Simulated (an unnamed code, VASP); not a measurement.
Two plane-wave programs on TaN

The input INCAR:

```
SYSTEM = TaN
PREC = Accurate
ENCUT = 520
EDIFF = 1E-7
ISMEAR = 0
SIGMA = 0.15
LREAL = .False.
LASPH = .True.
NELM = 100
ALGO = Normal
ISIF = 2
LWAVE = .False.
LCHARG = .False.
GGA = PE
NBANDS = 15
```

Contents of KPOINTS:

```
Automatic mesh
0
Gamma
  24 24 24
  0 0 0
```

POSCAR

```
TaN
1.0
    0.0000000000      2.2086347780      2.2086347780
    2.2086347780      0.0000000000      2.2086347780
    2.2086347780      2.2086347780      0.0000000000
Ta N
1 1
Direct
    0.5000000000      0.5000000000      0.5000000000
   -0.0679152576     -0.0679152576     -0.0281314208
```

Input for the unnamed code:

```yaml
crystal:
  lattice:
    - [0.0, 2.208634778, 2.208634778]
    - [2.208634778, 0.0, 2.208634778]
    - [2.208634778, 2.208634778, 0.0]
  atoms:
    - { symbol: Ta, position: [0.5, 0.5, 0.5] }
    - { symbol: "N", position: [-0.0679152576, -0.0679152576, -0.0281314208] }
basis:
  ecutwfc: 420
kpoints:
  mp_grid: { grid: [24, 24, 24] }
hamiltonian:
  xc: pbe
scf:
  occupations: { method: gaussian, width: 0.15 }
output:
  forces: true
  stress: true
  eigenvalues: true
```

Alike in both runs: task single point; functional PBE; k mesh 24 × 24 × 24; occupations gaussian, width 0.15 eV; no spin polarisation.

|  | VASP | unnamed code |
| --- | --- | --- |
| version | VASP 6.6.1 | unnamed code |
| potentials or method | VASP PAW PBE potentials, release 64 (Ta_pv, N) | scalar-relativistic, plane waves, PAW |
| plane-wave cutoff (eV) | 520 | 420 |
| valence electrons in the cell | 16 | 18 |

The unnamed code gave:

| Quantity | Value |
| --- | --- |
| gap on the k mesh at the Fermi level (eV) | none |
| pressure (GPa) | 26.7 |
| traceless stress, the component that is largest in VASP (GPa) | 14.00 |
| rms of the force components (eV/Å) | 2.231 |

Q: Estimate VASP's values.

A: gap on the k mesh at the Fermi level (eV): none; pressure (GPa): 27.8; traceless stress, the component that is largest in VASP (GPa): 14.37; rms of the force components (eV/Å): 2.267.

Atom by atom the forces differ by 0.038 eV/Å (rms over components). A gap of «none» marks a metal or a gap that the smearing closes. VASP's potentials hold 16 valence electrons a cell and the unnamed code's 18, so a difference there can come from the potentials and not from the codes.

Spin-orbit coupling is off throughout.

Cost of the runs:

- unnamed code: 56 s of wall time on 2 threads of an Intel Xeon Platinum 8259CL (Skylake/Cascade Lake), started by `dft run input.yaml --threads 2 --pin off --max-ram 5120MiB --backend cpu --events-out ev --progress --plain --runs-dir out`.

Each run was timed once on a host shared with other jobs, which can slow it. A time includes anything else that the run computed. The unnamed code was a development build.
